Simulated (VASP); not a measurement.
# C (Fd-3m) in VASP: notebook

The runs below take C through single point, with PBE.

Program: VASP 6.6.1. These are calculated values, not measurements. Logs are shortened: lines on timing, memory, paths and dates and some standing lists are left out, and cuts for length are marked.

## 1. The cell of the first run

The structure is cubic, space group Fd-3m (No. 227). The conventional cell has a = 3.572 Å, b = 3.572 Å, c = 3.572 Å, α = 90.00°, β = 90.00°, γ = 90.00°. Within 2.1 Å of C (site symmetry -43m) lie 4 C at 1.55 Å.

## 2. Single point, PBE

Contents of INCAR:

```
SYSTEM = C
PREC = Accurate
ENCUT = 520
EDIFF = 1E-6
ISMEAR = -1
SIGMA = 0.05
LREAL = .False.
LASPH = .True.
NELM = 80
ALGO = Normal
ISIF = 2
LWAVE = .False.
LCHARG = .True.
GGA = PE
LELF = .True.
LVHAR = .True.
NBANDS = 11
```

Contents of KPOINTS:

```
Automatic mesh
0
Gamma
  13 13 13
  0 0 0
```

Contents of POSCAR:

```
C
1.0
    0.0000000000      1.7857835700      1.7857835700
    1.7857835700      0.0000000000      1.7857835700
    1.7857835700      1.7857835700      0.0000000000
C
2
Direct
    0.0000000000      0.0000000000      0.0000000000
    0.2500000000      0.2500000000      0.2500000000
```

Potentials or basis: VASP PAW PBE potentials, release 64 (C).

The run is started by

```
$ cat potpaw_PBE.64/C/POTCAR > POTCAR
$ mpirun -np 1 vasp_std > vasp.out
```

OUTCAR:

```text
SYSTEM = C
   PREC = Accurate
   ENCUT = 520
   EDIFF = 1E-6
   ISMEAR = -1
   LREAL = .False.
   LASPH = .True.
   NELM = 80
   ISIF = 2
   GGA = PE

 ion  position               nearest neighbor table
   1  0.000  0.000  0.000-   2 1.55   2 1.55   2 1.55   2 1.55
   2  0.250  0.250  0.250-   1 1.55   1 1.55   1 1.55   1 1.55

  LATTYP: Found a face centered cubic cell.
 ALAT       =     3.5715671400

  Lattice vectors:

 A1 = (   0.0000000000,   1.7857835700,   1.7857835700)
 A2 = (   1.7857835700,   0.0000000000,   1.7857835700)
 A3 = (   1.7857835700,   1.7857835700,   0.0000000000)

Analysis of symmetry for initial positions (statically):
=====================================================================
 Subroutine PRICEL returns:
 Original cell was already a primitive cell.

 Routine SETGRP: Setting up the symmetry group for a
 face centered cubic supercell.

 Subroutine GETGRP returns: Found 48 space group operations
 (whereof 24 operations were pure point group operations)
 out of a pool of 48 trial point group operations.

The static configuration has the point symmetry T_d .
 The point group associated with its full space group is O_h .

Analysis of symmetry for dynamics (positions and initial velocities):
=====================================================================
 Subroutine PRICEL returns:
 Original cell was already a primitive cell.

 Routine SETGRP: Setting up the symmetry group for a
 face centered cubic supercell.

 Subroutine GETGRP returns: Found 48 space group operations
 (whereof 24 operations were pure point group operations)
 out of a pool of 48 trial point group operations.

The dynamic configuration has the point symmetry T_d .
 The point group associated with its full space group is O_h .

 Subroutine INISYM returns: Found 48 space group operations
 (whereof 24 operations are pure point group operations),
 and found     1 'primitive' translations

----------------------------------------------------------------------------------------

                                     Primitive cell

  volume of cell :      11.3898

  direct lattice vectors                    reciprocal lattice vectors
     0.000000000  1.785783570  1.785783570    -0.279989137  0.279989137  0.279989137
     1.785783570  0.000000000  1.785783570     0.279989137 -0.279989137  0.279989137
     1.785783570  1.785783570  0.000000000     0.279989137  0.279989137 -0.279989137

  length of vectors
     2.525479344  2.525479344  2.525479344     0.484955410  0.484955410  0.484955410

  position of ions in fractional coordinates (direct lattice)
     0.000000000  0.000000000  0.000000000
     0.250000000  0.250000000  0.250000000

  ion indices of the primitive-cell ions
   primitive index   ion index
                 1           1
                 2           2

----------------------------------------------------------------------------------------

 KPOINTS: Automatic mesh

Automatic generation of k-mesh.
 Grid dimensions read from file:
 generate k-points for:   13   13   13

 Generating k-lattice:

  Cartesian coordinates                     Fractional coordinates (reciprocal lattice)
    -0.021537626  0.021537626  0.021537626     0.076923077  0.000000000  0.000000000
     0.021537626 -0.021537626  0.021537626     0.000000000  0.076923077  0.000000000
     0.021537626  0.021537626 -0.021537626     0.000000000  0.000000000  0.076923077

  Length of vectors
     0.037304262  0.037304262  0.037304262

  Shift w.r.t. Gamma in fractional coordinates (k-lattice)
     0.000000000  0.000000000  0.000000000

 Subroutine IBZKPT returns following result:
 ===========================================

 Found     84 irreducible k-points:

 Following reciprocal coordinates:
            Coordinates               Weight
  0.000000  0.000000  0.000000      1.000000
  0.076923  0.000000  0.000000      8.000000
  0.153846  0.000000  0.000000      8.000000
  0.230769  0.000000  0.000000      8.000000
  0.307692  0.000000  0.000000      8.000000
  0.384615  0.000000  0.000000      8.000000
[... 16 lines left out ...]
  0.384615  0.153846  0.000000     24.000000
  0.461538  0.153846  0.000000     24.000000
 [... further k-points ...]
   k-points           NKPTS =     84   k-points in BZ     NKDIM =     84   number of bands    NBANDS=     11
   number of dos      NEDOS =    301   number of ions     NIONS =      2
   total plane-waves  NPLWV =   8000
   dimension x,y,z NGX =    20 NGY =   20 NGZ =   20
   dimension x,y,z NGXF=    40 NGYF=   40 NGZF=   40
   ions per type =               2
   NGX,Y,Z   is equivalent  to a cutoff of  13.17, 13.17, 13.17 a.u.
   NGXF,Y,Z  is equivalent  to a cutoff of  26.33, 26.33, 26.33 a.u.
 SYSTEM =  C
   PREC   = accura    normal or accurate (medium, high low for compatibility)
   ISTART =      0    job   : 0-new  1-cont  2-samecut
   ICHARG =      2    charge: 1-file 2-atom 10-const
   ISPIN  =      1    spin polarized calculation?
   LNONCOLLINEAR =      F non collinear calculations
   LSORBIT =      F    spin-orbit coupling
   LASPH  =      T    aspherical Exc in radial PAW
   ENCUT  =  520.0 eV  38.22 Ry    6.18 a.u.   4.70  4.70  4.70*2*pi/ulx,y,z
   NELM   =     80;   NELMIN=  2; NELMDL= -5     # of ELM steps
   EDIFF  = 0.1E-05   stopping-criterion for ELM
   LREAL  =      F    real-space projection
   EDIFFG = 0.1E-04   stopping-criterion for IOM
   NSW    =      0    number of steps for IOM
   IBRION =     -1    ionic relax: 0-MD 1-quasi-New 2-CG
   NFREE  =      0    steps in history (QN), initial steepest desc. (CG)
   ISIF   =      2    stress and relaxation
   ISYM   =      2    0-nonsym 1-usesym 2-fastsym
   POTIM  = 0.5000    time-step for ionic-motion
   TEBEG  =    0.0;   TEEND  =   0.0 temperature during run
   PSTRESS=    0.0 pullay stress
   NELECT =       8.0000    total number of electrons
   NUPDOWN=      -1.0000    fix difference up-down
   EMIN   =  10.00;   EMAX   =-10.00  energy-range for DOS
   EFERMI =   0.00;   METHOD = LEGACY
   ISMEAR =    -1;   SIGMA  =   0.05  broadening in eV -4-tet -1-fermi 0-gaus
   EFERMI_NEDOS =   21; number of points for ismear=-14 and -15
   IALGO  =     38    algorithm
   IMIX   =      4    mixing-type and parameters
     AMIX     =   0.40;   BMIX     =  1.00
     AMIX_MAG =   1.60;   BMIX_MAG =  1.00
  volume/ion in A,a.u.               =       5.69        38.43
  Fermi-wavevector in a.u.,A,eV,Ry     =   1.455233  2.749992 28.813118  2.117704
  Thomas-Fermi vector in A             =   2.572292
   LORBIT       =      0    0 simple, 1 ext, 2 COOP (PROOUT), +10 PAW based schemes
   GGA     = PE    functional components
   LHFCALC =     F    Hartree Fock is set to
   AEXX    =    0.0000 exact exchange contribution
   IVDW    =     0    specifies the selected vdW correction
   LEPSILON=     F    determine dielectric tensor
   LRPA    =     F    only Hartree local field effects (RPA)
 non-spin polarized calculation
  energy-cutoff  :      520.00
  volume of cell :       11.39
 maximum number of plane-waves:       331
   NGX =  9   NGY =  9   NGZ =  9

 number of electron       7.9999999 magnetization

 Free energy of the ion-electron system (eV)
  ---------------------------------------------------
  ext. energy  EPLUGINS =         0.00000000
  ---------------------------------------------------
  free energy    TOTEN  =       -18.18578375 eV

  energy without entropy =      -18.18578375  energy(sigma->0) =      -18.18578375

 E-fermi :  10.6331     XC(G=0): -13.2306

 val. band max:        9.6712942998   @ k =   0.0000   0.0000   0.0000
 cond. band min:      13.8045158992   @ k =   0.3846   0.3846   0.0000
 fundamental gap:      4.1332215994
 Fermi energy:        10.6330594667

 k-point     1 :       0.0000    0.0000    0.0000
  band No.  band energies     occupation
      1     -11.7514      2.00000
      2       9.6713      2.00000
      3       9.6713      2.00000
      4       9.6713      2.00000
      5      15.2502      0.00000
      6      15.2502      0.00000
      7      15.2502      0.00000
      8      22.9104      0.00000
      9      28.9134      0.00000
     10      36.1614      0.00000
     11      36.1614      0.00000

 k-point     2 :       0.0769    0.0000    0.0000
  band No.  band energies     occupation
      1     -11.5879      2.00000
      2       8.6097      2.00000
      3       9.3940      2.00000
      4       9.3940      2.00000
      5      15.6136      0.00000
      6      15.6136      0.00000
      7      15.8747      0.00000
      8      23.0540      0.00000
      9      29.1893      0.00000
     10      34.2069      0.00000
     11      34.2069      0.00000

 k-point     3 :       0.1538    0.0000    0.0000
  band No.  band energies     occupation
      1     -11.0992      2.00000
      2       6.3482      2.00000
      3       8.7680      2.00000
      4       8.7680      2.00000
      5      16.4377      0.00000
      6      16.4377      0.00000
      7      16.8906      0.00000
      8      23.4708      0.00000
      9      29.8030      0.00000
     10      32.6263      0.00000
     11      32.6263      0.00000

 k-point     4 :       0.2308    0.0000    0.0000
  band No.  band energies     occupation
      1     -10.2913      2.00000
      2       3.7556      2.00000
      3       8.0895      2.00000
      4       8.0895      2.00000
      5      17.2713      0.00000
      6      17.2713      0.00000
      7      17.6417      0.00000
      8      24.0795      0.00000
      9      30.2665      0.00000
     10      32.0178      0.00000
     11      32.0178      0.00000
[... 239 lines left out ...]
 k-point    22 :       0.3077    0.1538    0.0000
  band No.  band energies     occupation
      1      -9.3833      2.00000
      2       3.1088      2.00000
      3       6.1190      2.00000
      4       6.7105      2.00000
      5      15.6203      0.00000
      6      19.9827      0.00000
      7      20.0874      0.00000
      8      21.7305      0.00000
      9      30.2069      0.00000
     10      31.1860      0.00000
     11      36.2303      0.00000

 k-point    23 :       0.3846    0.1538    0.0000
  band No.  band energies     occupation
      1      -8.1840      2.00000
      2       0.7007      2.00000
      3       5.8241      2.00000
      4       5.9462      2.00000
      5      16.3062      0.00000
      6      20.3505      0.00000
      7      20.3533      0.00000
      8      22.2946      0.00000
      9      30.8481      0.00000
     10      31.5364      0.00000
     11      36.5980      0.00000

 k-point    24 :       0.4615    0.1538    0.0000
  band No.  band energies     occupation
      1      -6.7540      2.00000
      2      -1.5331      2.00000
      3       5.2531      2.00000
      4       5.7848      2.00000
      5      16.7386      0.00000
      6      20.2281      0.00000
      7      20.5137      0.00000
      8      23.5510      0.00000
      9      30.2298      0.00000
     10      32.8844      0.00000
     11      36.6846      0.00000

 [... further k-points ...]
[... 5 lines left out ...]
  --------------------------------------------------------------------------------------
  -------------------------------------------------------------------------------------
  Total        0.0475653      0.0475653      0.0475653     -0.0000000      0.0000000     -0.0000000
  in kB        6.6908912      6.6908912      6.6908912     -0.0000000      0.0000000     -0.0000000
  external PRESSURE =       6.6908912 kB  Pullay stress =       0.0000000 kB

 VOLUME and BASIS-vectors are now :
 -----------------------------------------------------------------------------
  energy-cutoff  :      520.00
  volume of cell :       11.39
      direct lattice vectors                 reciprocal lattice vectors
     0.000000000  1.785783570  1.785783570    -0.279989137  0.279989137  0.279989137
     1.785783570  0.000000000  1.785783570     0.279989137 -0.279989137  0.279989137
     1.785783570  1.785783570  0.000000000     0.279989137  0.279989137 -0.279989137

 POSITION                                       TOTAL-FORCE (eV/Angst)
 -----------------------------------------------------------------------------------
      0.00000      0.00000      0.00000        -0.000000     -0.000000     -0.000000
      0.89289      0.89289      0.89289         0.000000      0.000000      0.000000
 -----------------------------------------------------------------------------------
    total drift:                                0.000000      0.000000      0.000000

  FREE ENERGIE OF THE ION-ELECTRON SYSTEM (eV)
  ---------------------------------------------------
  free  energy   TOTEN  =       -18.1857837548 eV

  energy  without entropy=      -18.1857837547  energy(sigma->0) =      -18.18578375
```

Run time: 6.8 s. Hardware: 1 thread of Intel Xeon Platinum 8559C (Emerald Rapids), shared host; peak memory 0.12 GiB.

What came out:

```yaml
Free_energy: -18.1858 eV
Pressure: 0.7 GPa
Band_gap_on_the_k_mesh: 4.13 eV, indirect (least direct gap 5.58 eV)
```

A k mesh can miss the band edges. Expect the measured gap to be larger: semilocal functionals such as PBE lack the derivative discontinuity.

## 3. Single point, PBE (volume scaled by 0.9405)

Contents of INCAR:

```
SYSTEM = C
PREC = Accurate ; ENCUT = 520
EDIFF = 1E-7 ; ISMEAR = -1
SIGMA = 0.05 ; LREAL = .False.
LASPH = .True. ; NELM = 80
ALGO = Normal ; ISIF = 2
LWAVE = .False. ; LCHARG = .True.
GGA = PE ; LELF = .True.
LVHAR = .True. ; NBANDS = 11
```

Contents of KPOINTS:

```
regular mesh
0
Gamma
  13 13 13
  0 0 0
```

Contents of POSCAR:

```
C
1.0
    0.0000000000      1.7496388882      1.7496388882
    1.7496388882      0.0000000000      1.7496388882
    1.7496388882      1.7496388882      0.0000000000
C
2
Direct
    0.0000000000      0.0000000000      0.0000000000
    0.2500000000      0.2500000000      0.2500000000
```

Potentials or basis: VASP PAW PBE potentials, release 64 (C).

The run is started by

```
$ cat potpaw_PBE.64/C/POTCAR > POTCAR
$ mpirun -np 1 vasp_std > vasp.out
```

OUTCAR:

```text
SYSTEM = C
   PREC = Accurate
   ENCUT = 520
   EDIFF = 1E-7
   ISMEAR = -1
   LREAL = .False.
   LASPH = .True.
   NELM = 80
   ISIF = 2
   GGA = PE

 ion  position               nearest neighbor table
   1  0.000  0.000  0.000-   2 1.52   2 1.52   2 1.52   2 1.52
   2  0.250  0.250  0.250-   1 1.52   1 1.52   1 1.52   1 1.52

  LATTYP: Found a face centered cubic cell.
 ALAT       =     3.4992777764

  Lattice vectors:

 A1 = (   0.0000000000,   1.7496388882,   1.7496388882)
 A2 = (   1.7496388882,   0.0000000000,   1.7496388882)
 A3 = (   1.7496388882,   1.7496388882,   0.0000000000)

Analysis of symmetry for initial positions (statically):
=====================================================================
 Subroutine PRICEL returns:
 Original cell was already a primitive cell.

 Routine SETGRP: Setting up the symmetry group for a
 face centered cubic supercell.

 Subroutine GETGRP returns: Found 48 space group operations
 (whereof 24 operations were pure point group operations)
 out of a pool of 48 trial point group operations.

The static configuration has the point symmetry T_d .
 The point group associated with its full space group is O_h .

Analysis of symmetry for dynamics (positions and initial velocities):
=====================================================================
 Subroutine PRICEL returns:
 Original cell was already a primitive cell.

 Routine SETGRP: Setting up the symmetry group for a
 face centered cubic supercell.

 Subroutine GETGRP returns: Found 48 space group operations
 (whereof 24 operations were pure point group operations)
 out of a pool of 48 trial point group operations.

The dynamic configuration has the point symmetry T_d .
 The point group associated with its full space group is O_h .

 Subroutine INISYM returns: Found 48 space group operations
 (whereof 24 operations are pure point group operations),
 and found     1 'primitive' translations

----------------------------------------------------------------------------------------

                                     Primitive cell
[... 114 lines left out ...]
  Thomas-Fermi vector in A             =   2.598726
   LORBIT       =      0    0 simple, 1 ext, 2 COOP (PROOUT), +10 PAW based schemes
   GGA     = PE    functional components
   LHFCALC =     F    Hartree Fock is set to
   AEXX    =    0.0000 exact exchange contribution
   IVDW    =     0    specifies the selected vdW correction
   LEPSILON=     F    determine dielectric tensor
   LRPA    =     F    only Hartree local field effects (RPA)
 non-spin polarized calculation
  energy-cutoff  :      520.00
  volume of cell :       10.71
 maximum number of plane-waves:       299
   NGX =  9   NGY =  9   NGZ =  9

 number of electron       8.0000001 magnetization

 Free energy of the ion-electron system (eV)
  ---------------------------------------------------
  ext. energy  EPLUGINS =         0.00000000
  ---------------------------------------------------
  free energy    TOTEN  =       -18.12144688 eV

  energy without entropy =      -18.12144688  energy(sigma->0) =      -18.12144688

 E-fermi :  11.4387     XC(G=0): -13.5404

 val. band max:       10.5767012052   @ k =   0.0000   0.0000   0.0000
 cond. band min:      14.8440853191   @ k =   0.3846   0.3846   0.0000
 fundamental gap:      4.2673841139
 Fermi energy:        11.4386757014

 k-point     1 :       0.0000    0.0000    0.0000
  band No.  band energies     occupation
      1     -11.6861      2.00000
      2      10.5767      2.00000
      3      10.5767      2.00000
      4      10.5767      2.00000
      5      16.3252      0.00000
      6      16.3252      0.00000
      7      16.3252      0.00000
      8      25.2468      0.00000
      9      30.6221      0.00000
     10      37.7504      0.00000
     11      37.7504      0.00000
[... 309 lines left out ...]
 k-point    24 :       0.4615    0.1538    0.0000
  band No.  band energies     occupation
      1      -6.4450      2.00000
      2      -1.1379      2.00000
      3       5.9578      2.00000
      4       6.4518      2.00000
      5      17.8786      0.00000
      6      21.5578      0.00000
      7      22.2011      0.00000
      8      25.0525      0.00000
      9      31.8975      0.00000
     10      34.9480      0.00000
     11      38.4919      0.00000

 [... further k-points ...]
[... 5 lines left out ...]
  --------------------------------------------------------------------------------------
  -------------------------------------------------------------------------------------
  Total        2.0502643      2.0502643      2.0502643      0.0000000     -0.0000000      0.0000000
  in kB      306.6515484    306.6515484    306.6515484      0.0000000     -0.0000000      0.0000000
  external PRESSURE =     306.6515484 kB  Pullay stress =       0.0000000 kB

 VOLUME and BASIS-vectors are now :
 -----------------------------------------------------------------------------
  energy-cutoff  :      520.00
  volume of cell :       10.71
      direct lattice vectors                 reciprocal lattice vectors
     0.000000000  1.749638888  1.749638888    -0.285773255  0.285773255  0.285773255
     1.749638888  0.000000000  1.749638888     0.285773255 -0.285773255  0.285773255
     1.749638888  1.749638888  0.000000000     0.285773255  0.285773255 -0.285773255

 POSITION                                       TOTAL-FORCE (eV/Angst)
 -----------------------------------------------------------------------------------
      0.00000      0.00000      0.00000         0.000000     -0.000000      0.000000
      0.87482      0.87482      0.87482        -0.000000      0.000000     -0.000000
 -----------------------------------------------------------------------------------
    total drift:                               -0.000000     -0.000000     -0.000000

  FREE ENERGIE OF THE ION-ELECTRON SYSTEM (eV)
  ---------------------------------------------------
  free  energy   TOTEN  =       -18.1214468831 eV

  energy  without entropy=      -18.1214468831  energy(sigma->0) =      -18.12144688
```

Run time: 6.1 s. Hardware: 1 thread of Intel Xeon 6975P-C, shared host; peak memory 0.12 GiB.

What came out:

```
Free energy            : -18.1214 eV
Pressure               : 30.7 GPa
Band gap on the k mesh : 4.27 eV, indirect (least direct gap 5.75 eV)
```

Levels at points of the mesh, in eV from the valence-band top:
```csv
k point,band 2,band 3,band 4,band 5,band 6,band 7
"(0.00, 0.00, 0.00)",0.00,0.00,0.00,5.75,5.75,5.75
```
